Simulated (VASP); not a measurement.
Ho: single point with revPBE

Ho:

```xyz
1
Lattice="0.0000 2.3155 2.3155 2.3155 0.0000 2.3155 2.3155 2.3155 0.0000" Properties=species:S:1:pos:R:3 pbc="T T T"
Ho    0.0000    0.0000    0.0000
```

This isn't the form of Ho at room conditions, which is hcp.

```yaml
Program: VASP 6.6.1
Task: single point
Functional: revPBE
Potentials_or_basis: VASP PAW PBE potentials, release 64 (Ho)
Cutoff: 600 eV
k_mesh: 9 × 9 × 9, shifted
Occupations: fermi-dirac, width 0.05 eV
Spin: collinear spin, ferromagnetic start
Starting_moments: "[3.89] μB"
```

| Quantity | Value |
| --- | --- |
| Pressure | 15.0 GPa |
| Net moment | 3.59 μB per cell |
| Site moments | Ho +3.50 μB |
| Valence electrons inside the program's atomic spheres | Ho 18.70 |

Levels at points of the mesh, in eV from the Fermi level:
Spin up:
```tsv
k point	band 10	band 11	band 12	band 13	band 14	band 15
(0.50, 0.50, 0.50)	-2.19	-2.15	-2.15	2.09	2.24	2.24
```
Spin down:
```csv
k point,band 5,band 6,band 7,band 8,band 9,band 10,band 11,band 12,band 13,band 14
"(0.50, 0.50, 0.50)",-2.12,-0.68,-0.38,-0.07,-0.07,0.81,0.81,1.10,2.46,2.61
```

It took 4 min on 1 thread of AMD EPYC 7R13 Processor (Zen 3) (shared host), peak memory 0.22 GiB.

Caveat: the magnetic or orbital state may not be the lowest; the cell stands under pressure; the PAW data sets were made with another functional, which shifts forces and pressure a little; spin-orbit coupling is left out, which moves the levels of the heavy elements; semilocal functionals describe open f shells poorly, which spoils levels, moments and volumes. The state reached can hang on the start; a lower one may exist.
